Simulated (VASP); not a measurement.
Ta: electric field gradients with PBE

Ta:

```
CELL_PARAMETERS angstrom
-1.68535 1.66045 1.66045
1.66045 -1.68535 1.66045
1.66045 1.66045 -1.68535
ATOMIC_POSITIONS crystal
Ta 0.00000 0.00000 0.00000
```

This cell differs from its parent crystal: equal xy, yz and zx shear strains of -1.5 %.

```
Program                : VASP 6.6.1
Task                   : electric field gradients
Functional             : PBE
Potentials or basis    : VASP PAW PBE potentials, release 64 (Ta_pv)
Cutoff                 : 520 eV
k mesh                 : 16 × 16 × 16
Occupations            : fermi-dirac, width 0.08 eV
Spin                   : no spin polarisation
Dipole correction      : no
Further INCAR settings : ALGO = Normal; EDIFF = 1e-08; NBANDS = 12
```

```yaml
Pressure: 0.2 GPa
Band_gap_on_the_k_mesh: zero (an odd number of electrons rules out a gap without spin polarisation)
Largest_electric_field_gradient_by_atom: Ta +29.5 V/Å²
```

Stress tensor (GPa, compression positive):
```
0.18 1.00 1.00
1.00 0.18 1.00
1.00 1.00 0.18
```

Levels at points of the mesh, in eV from the Fermi level:
| k point | band 3 | band 4 | band 5 | band 6 | band 7 | band 8 | band 9 | band 10 |
| --- | --- | --- | --- | --- | --- | --- | --- | --- |
| (0.00, 0.00, 0.00) | -33.09 | -7.85 | 0.49 | 0.84 | 0.84 | 3.97 | 3.97 | 14.66 |
| (0.50, 0.00, 0.00) | -33.16 | -4.28 | -1.46 | 1.63 | 3.73 | 4.71 | 7.71 | 11.68 |
| (0.50, 0.50, 0.00) | -33.12 | -4.32 | -1.53 | 1.40 | 3.93 | 4.95 | 7.54 | 11.28 |
| (0.50, 0.50, 0.50) | -33.89 | -3.70 | -3.70 | 6.55 | 6.55 | 7.01 | 8.43 | 8.43 |

Electric field gradients, principal values (V/Å²):
```
atom    least   middle  greatest (by size)
1 Ta  -14.771  -14.771              29.541
```

Run time: 94 s on 1 thread of Intel Xeon 8259CL, with other jobs on the host, peak memory 0.21 GiB.

Caveat: the cell differs from its parent crystal (equal xy, yz and zx shear strains of -1.5 %); without QUAD_EFG the Cq values of the log hold for a quadrupole moment of 1 mb, not for the nuclei; spin-orbit coupling is left out, which moves the levels of the heavy elements.
